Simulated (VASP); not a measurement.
# Al (C2/m) in VASP: single point with PBEsol+D3(BJ)

Aim: the single point of Al with PBEsol+D3(BJ).

Everything below comes from runs of VASP 6.6.1. Logs are shortened: lines on timing, memory, paths and dates and some standing lists are left out, and cuts for length are marked.

### 1 The cell of the first run

It takes space group C2/m (No. 12, monoclinic). The conventional cell has a = 4.832 Å, b = 2.790 Å, c = 14.149 Å, α = 90.00°, β = 99.83°, γ = 90.00°. Within 3.2 Å of Al (site symmetry m) lie 12 Al at 2.46 to 3.15 Å. Al (site symmetry m) has 12 Al at 2.79 to 2.83 Å within 3.7 Å. Al (site symmetry m) has 12 Al at 2.79 to 2.83 Å within 3.7 Å.

### 2 Single point, PBEsol+D3(BJ) (the part above a cut slid along it)

The input, INCAR:

```
  PREC = Accurate
  ENCUT = 520
  EDIFF = 1E-6
  ISMEAR = 0
  SIGMA = 0.15
  LREAL = False
  LASPH = True
  NELM = 80
  ALGO = Fast
  ISIF = 2
  LWAVE = False
  LCHARG = True
  GGA = PS
  IVDW = 12
  LELF = True
  LVHAR = True
  NBANDS = 18
  ISYM = 0
```

The input, KPOINTS:

```
regular mesh
0
Gamma
  18 18 4
```

The input, POSCAR:

```
Al
1.0
   -2.7899121276      0.0000000000      0.0000000000
   -1.3949560638     -2.4161347768      0.0000000000
   -0.6974780319     -1.2080673884     13.9412785744
Al
6
Direct
    0.6666666667      0.6249916667      0.0833500000
    0.6666666667      0.4583250000      0.4166833333
    0.6666666667      0.2916583333      0.7500166667
    0.3333333333     -0.1250083333      0.9166833333
    0.3333333333      0.2083250000      0.2500166667
    0.3333333333      0.0416583333      0.5833500000
```

Potentials or basis: VASP PAW PBE potentials, release 64 (Al).

Launch:

```console
> cat potpaw_PBE.64/Al/POTCAR > POTCAR
> mpirun -np 1 vasp_std > vasp.out
```

OUTCAR:

```text
PREC = Accurate
   ENCUT = 520
   EDIFF = 1E-6
   ISMEAR = 0
   LREAL = False
   LASPH = True
   NELM = 80
   ISIF = 2
   GGA = PS
   IVDW = 12
   ISYM = 0
 IVDW          = 12

 ion  position               nearest neighbor table
   1  0.667  0.625  0.083-   4 2.46   5 2.83   5 2.83   5 2.83   4 3.15   4 3.15
   2  0.667  0.458  0.417-   5 2.83   5 2.83   5 2.83   6 2.83   6 2.83   6 2.83
   3  0.667  0.292  0.750-   4 2.83   4 2.83   4 2.83   6 2.83   6 2.83   6 2.83
   4  0.333  0.875  0.917-   1 2.46   3 2.83   3 2.83   3 2.83   1 3.15   1 3.15
   5  0.333  0.208  0.250-   2 2.83   2 2.83   2 2.83   1 2.83   1 2.83   1 2.83
   6  0.333  0.042  0.583-   3 2.83   2 2.83   3 2.83   2 2.83   3 2.83   2 2.83

IMPORTANT INFORMATION: All symmetrisations will be switched off!
NOSYMM: (Re-)initialisation of all symmetry stuff for point group C_1.

----------------------------------------------------------------------------------------

                                     Primitive cell

  volume of cell :      93.9754

  direct lattice vectors                    reciprocal lattice vectors
    -2.789912128  0.000000000  0.000000000    -0.358434228  0.206942098  0.000000000
    -1.394956064 -2.416134777  0.000000000     0.000000000 -0.413884196 -0.035864716
    -0.697478032 -1.208067388 13.941278574     0.000000000  0.000000000  0.071729432

  length of vectors
     2.789912128  2.789912128 14.010894001     0.413884196  0.415435200  0.071729432

  position of ions in fractional coordinates (direct lattice)
     0.666666667  0.624991667  0.083350000
     0.666666667  0.458325000  0.416683333
     0.666666667  0.291658333  0.750016667
     0.333333333  0.874991667  0.916683333
     0.333333333  0.208325000  0.250016667
     0.333333333  0.041658333  0.583350000

  ion indices of the primitive-cell ions
   primitive index   ion index
                 1           1
                 2           2
                 3           3
                 4           4
                 5           5
                 6           6

----------------------------------------------------------------------------------------

 KPOINTS: regular mesh

Automatic generation of k-mesh.
 Grid dimensions read from file:
 generate k-points for:   18   18    4

 Generating k-lattice:

  Cartesian coordinates                     Fractional coordinates (reciprocal lattice)
    -0.019913013  0.011496783  0.000000000     0.055555556  0.000000000  0.000000000
     0.000000000 -0.022993566 -0.001992484     0.000000000  0.055555556 -0.000000000
     0.000000000  0.000000000  0.017932358     0.000000000  0.000000000  0.250000000

  Length of vectors
     0.022993566  0.023079733  0.017932358

  Shift w.r.t. Gamma in fractional coordinates (k-lattice)
     0.000000000  0.000000000  0.000000000

 -----------------------------------------------------------------------------
|                                                                             |
|           W    W    AA    RRRRR   N    N  II  N    N   GGGG   !!!           |
|           W    W   A  A   R    R  NN   N  II  NN   N  G    G  !!!           |
|           W    W  A    A  R    R  N N  N  II  N N  N  G       !!!           |
|           W WW W  AAAAAA  RRRRR   N  N N  II  N  N N  G  GGG   !            |
|           WW  WW  A    A  R   R   N   NN  II  N   NN  G    G                |
|           W    W  A    A  R    R  N    N  II  N    N   GGGG   !!!           |
|                                                                             |
|     Your reciprocal lattice and k-lattice belong to different lattice       |
|     classes:                                                                |
|                                                                             |
|        The reciprocal lattice is body-centered orthorhombic,                |
|        whereas your k-lattice is base-centered monoclinic.                  |
|                                                                             |
|     Results are often still useful ...                                      |
|                                                                             |
 -----------------------------------------------------------------------------

 WARNING: IBZKPT: internal override: KBLOWUP is changed to .FALSE.
      ... skipping the blow-up phase ...

 Subroutine IBZKPT returns following result:
 ===========================================

 Found    652 irreducible k-points:

 Following reciprocal coordinates:
            Coordinates               Weight
  0.000000  0.000000  0.000000      1.000000
  0.055556  0.000000  0.000000      2.000000
  0.111111  0.000000  0.000000      2.000000
  0.166667 -0.000000 -0.000000      2.000000
  0.222222  0.000000  0.000000      2.000000
  0.277778 -0.000000 -0.000000      2.000000
[... 16 lines left out ...]
 -0.333333  0.055556  0.000000      2.000000
 -0.277778  0.055556  0.000000      2.000000
 [... further k-points ...]
   k-points           NKPTS =    652   k-points in BZ     NKDIM =    652   number of bands    NBANDS=     18
   number of dos      NEDOS =    301   number of ions     NIONS =      6
   total plane-waves  NPLWV =  62208
   dimension x,y,z NGX =    24 NGY =   24 NGZ =  108
   dimension x,y,z NGXF=    48 NGYF=   48 NGZF=  216
   ions per type =               6
   NGX,Y,Z   is equivalent  to a cutoff of  14.30, 14.30, 12.81 a.u.
   NGXF,Y,Z  is equivalent  to a cutoff of  28.60, 28.60, 25.63 a.u.
 SYSTEM =  unknown system
   PREC   = accura    normal or accurate (medium, high low for compatibility)
   ISTART =      0    job   : 0-new  1-cont  2-samecut
   ICHARG =      2    charge: 1-file 2-atom 10-const
   ISPIN  =      1    spin polarized calculation?
   LNONCOLLINEAR =      F non collinear calculations
   LSORBIT =      F    spin-orbit coupling
   LASPH  =      T    aspherical Exc in radial PAW
   ENCUT  =  520.0 eV  38.22 Ry    6.18 a.u.   5.19  5.19 26.05*2*pi/ulx,y,z
   NELM   =     80;   NELMIN=  2; NELMDL= -5     # of ELM steps
   EDIFF  = 0.1E-05   stopping-criterion for ELM
   LREAL  =      F    real-space projection
   EDIFFG = 0.1E-04   stopping-criterion for IOM
   NSW    =      0    number of steps for IOM
   IBRION =     -1    ionic relax: 0-MD 1-quasi-New 2-CG
   NFREE  =      0    steps in history (QN), initial steepest desc. (CG)
   ISIF   =      2    stress and relaxation
   ISYM   =      0    0-nonsym 1-usesym 2-fastsym
   POTIM  = 0.5000    time-step for ionic-motion
   TEBEG  =    0.0;   TEEND  =   0.0 temperature during run
   PSTRESS=    0.0 pullay stress
   NELECT =      18.0000    total number of electrons
   NUPDOWN=      -1.0000    fix difference up-down
   EMIN   =  10.00;   EMAX   =-10.00  energy-range for DOS
   EFERMI =   0.00;   METHOD = LEGACY
   ISMEAR =     0;   SIGMA  =   0.15  broadening in eV -4-tet -1-fermi 0-gaus
   EFERMI_NEDOS =   21; number of points for ismear=-14 and -15
   IALGO  =     68    algorithm
   IMIX   =      4    mixing-type and parameters
     AMIX     =   0.40;   BMIX     =  1.00
     AMIX_MAG =   1.60;   BMIX_MAG =  1.00
  volume/ion in A,a.u.               =      15.66       105.70
  Fermi-wavevector in a.u.,A,eV,Ry     =   0.943686  1.783308 12.116580  0.890544
  Thomas-Fermi vector in A             =   2.071418
   LORBIT       =      0    0 simple, 1 ext, 2 COOP (PROOUT), +10 PAW based schemes
   GGA     = PS    functional components
   LHFCALC =     F    Hartree Fock is set to
   AEXX    =    0.0000 exact exchange contribution
   IVDW    =    12    specifies the selected vdW correction
   LEPSILON=     F    determine dielectric tensor
   LRPA    =     F    only Hartree local field effects (RPA)
 non-spin polarized calculation
 RMM-DIIS sequential band-by-band and
 Gauss-broadening in eV      SIGMA  =   0.15
  energy-cutoff  :      520.00
  volume of cell :       93.98
 maximum number of plane-waves:      2562
 NGX is ok and might be reduce to    24

 number of electron      18.0000000 magnetization

 Free energy of the ion-electron system (eV)
  ---------------------------------------------------
  ext. energy  EPLUGINS =         0.00000000
  ---------------------------------------------------
  free energy    TOTEN  =       -24.14156563 eV

  energy without entropy =      -24.11598647  energy(sigma->0) =      -24.12877605

 E-fermi :   8.4651     XC(G=0): -10.4461

 val. band max:        8.4623389343   @ k =  -0.4444   0.2778   0.2500
 cond. band min:       8.4695444278   @ k =  -0.0556   0.3333   0.0000
 fundamental gap:      0.0072054935
 Fermi energy:         8.4651342122

 k-point     1 :       0.0000    0.0000    0.0000
  band No.  band energies     occupation
      1      -2.9975      2.00000
      2      -2.2507      2.00000
      3      -2.2234      2.00000
      4       0.0117      2.00000
      5       0.0169      2.00000
      6       3.5780      2.00000
[... 10 lines left out ...]
     17      20.1686      0.00000
     18      20.2009      0.00000

 k-point     2 :       0.0556    0.0000    0.0000
  band No.  band energies     occupation
      1      -2.9193      2.00000
      2      -2.1729      2.00000
      3      -2.1457      2.00000
      4       0.0882      2.00000
      5       0.0933      2.00000
      6       3.6502      2.00000
[... 10 lines left out ...]
     17      19.8708      0.00000
     18      20.1774      0.00000

 k-point     3 :       0.1111    0.0000    0.0000
  band No.  band energies     occupation
      1      -2.6850      2.00000
      2      -1.9399      2.00000
      3      -1.9128      2.00000
      4       0.3172      2.00000
      5       0.3223      2.00000
      6       3.8669      2.00000
[... 412 lines left out ...]
 k-point    23 :      -0.3333    0.0556    0.0000
  band No.  band energies     occupation
      1       0.3228      2.00000
      2       1.0218      2.00000
      3       1.1052      2.00000
      4       3.1721      2.00000
      5       3.3225      2.00000
      6       6.4124      2.00000
[... 10 lines left out ...]
     17      13.9328      0.00000
     18      14.3892      0.00000

 k-point    24 :      -0.2778    0.0556    0.0000
  band No.  band energies     occupation
      1      -0.5949      2.00000
      2       0.1092      2.00000
      3       0.1941      2.00000
      4       2.2812      2.00000
      5       2.4367      2.00000
      6       5.7739      2.00000
[... 10 lines left out ...]
     17      14.9204      0.00000
     18      15.4197      0.00000

 [... further k-points ...]

------------------------ aborting loop because EDIFF is reached ----------------------------------------

 Edisp (eV)   -2.00826

 E8    (eV) :    -1.3524

  FORCE on cell =-STRESS in cart. coord.  units (eV):
  Direction    XX          YY          ZZ          XY          YZ          ZX
  --------------------------------------------------------------------------------------
  -------------------------------------------------------------------------------------
  Total       0.40939     0.47742     1.50054     0.06068     0.76326    -1.27707
  in kB       6.97967     8.13951    25.58247     1.03456    13.01268   -21.77271
  external pressure =       13.57 kB  Pullay stress =        0.00 kB

 VOLUME and BASIS-vectors are now :
 -----------------------------------------------------------------------------
  energy-cutoff  :      520.00
  volume of cell :       93.98
      direct lattice vectors                 reciprocal lattice vectors
    -2.789912128  0.000000000  0.000000000    -0.358434228  0.206942098  0.000000000
    -1.394956064 -2.416134777  0.000000000     0.000000000 -0.413884196 -0.035864716
    -0.697478032 -1.208067388 13.941278574     0.000000000  0.000000000  0.071729432

 POSITION                                       TOTAL-FORCE (eV/Angst)
 -----------------------------------------------------------------------------------
     -2.78991     -1.61076      1.16201        -0.506452      0.290389      0.879857
     -2.78991     -1.61076      5.80910        -0.010013      0.006129      0.011728
     -2.78991     -1.61076     10.45619        -0.003158      0.002582      0.037595
     -2.78991     -3.22151     12.77974         0.506451     -0.290389     -0.879935
     -1.39496     -0.80538      3.48555         0.003158     -0.002582     -0.037597
     -1.39496     -0.80538      8.13264         0.010014     -0.006130     -0.011649
 -----------------------------------------------------------------------------------
    total drift:                               -0.000001     -0.000000     -0.000001

  FREE ENERGIE OF THE ION-ELECTRON SYSTEM (eV)
  ---------------------------------------------------
  free  energy   TOTEN  =       -26.1498232205 eV

  energy  without entropy=      -26.1242440624  energy(sigma->0) =      -26.13703364
```

Run time: 13 min. Hardware: 1 thread of AMD EPYC 9R45 (Zen 5), shared host; peak memory 0.8 GiB.

What came out:

* Free energy: -26.1498 eV
* Pressure: 1.4 GPa
* Largest force: 1.056 eV/Å
* Band gap on the k mesh: zero (bands 9 and 10 overlap by 6.01 eV)
* Dispersion energy per atom: -0.335 eV

Forces on the atoms (eV/Å):
```
Al  -0.506  0.290  0.880
Al  -0.010  0.006  0.012
Al  -0.003  0.003  0.038
Al   0.506 -0.290 -0.880
Al   0.003 -0.003 -0.038
Al   0.010 -0.006 -0.012
```

Stress tensor (GPa, compression positive):
```
 0.70  0.10 -2.18
 0.10  0.81  1.30
-2.18  1.30  2.56
```

Levels at points of the mesh, in eV from the Fermi level:
| k point | band 5 | band 6 | band 7 | band 8 | band 9 | band 10 | band 11 | band 12 | band 13 | band 14 |
| --- | --- | --- | --- | --- | --- | --- | --- | --- | --- | --- |
| (0.00, 0.00, 0.00) | -8.45 | -4.89 | -4.66 | 0.20 | 0.25 | 6.29 | 6.42 | 11.42 | 11.49 | 11.53 |
| (0.50, 0.00, 0.00) | -4.58 | -4.54 | -2.33 | -2.30 | -2.26 | -2.24 | 0.56 | 1.08 | 1.44 | 1.83 |
| (0.00, 0.50, 0.00) | -4.33 | -4.03 | -3.29 | -2.73 | -1.80 | -1.30 | 0.05 | 0.29 | 2.34 | 2.45 |
| (0.50, 0.50, 0.00) | -4.36 | -3.93 | -3.42 | -2.65 | -1.64 | -1.48 | -0.17 | 0.66 | 1.97 | 2.62 |
| (0.00, 0.00, 0.50) | -6.79 | -6.78 | -2.44 | -2.41 | 3.13 | 3.21 | 9.48 | 9.75 | 11.37 | 11.47 |
| (0.50, 0.00, 0.50) | -4.03 | -4.01 | -3.21 | -3.20 | -0.82 | -0.77 | -0.69 | -0.68 | 3.32 | 3.51 |
| (0.00, 0.50, 0.50) | -4.36 | -3.93 | -3.42 | -2.65 | -1.64 | -1.48 | -0.17 | 0.66 | 1.97 | 2.62 |
| (0.50, 0.50, 0.50) | -4.33 | -4.03 | -3.29 | -2.73 | -1.80 | -1.30 | 0.05 | 0.29 | 2.34 | 2.45 |

Caveat: the cell differs from its parent crystal (the part above a cut slid along it); the PAW data sets were made with another functional, which shifts forces and pressure a little.
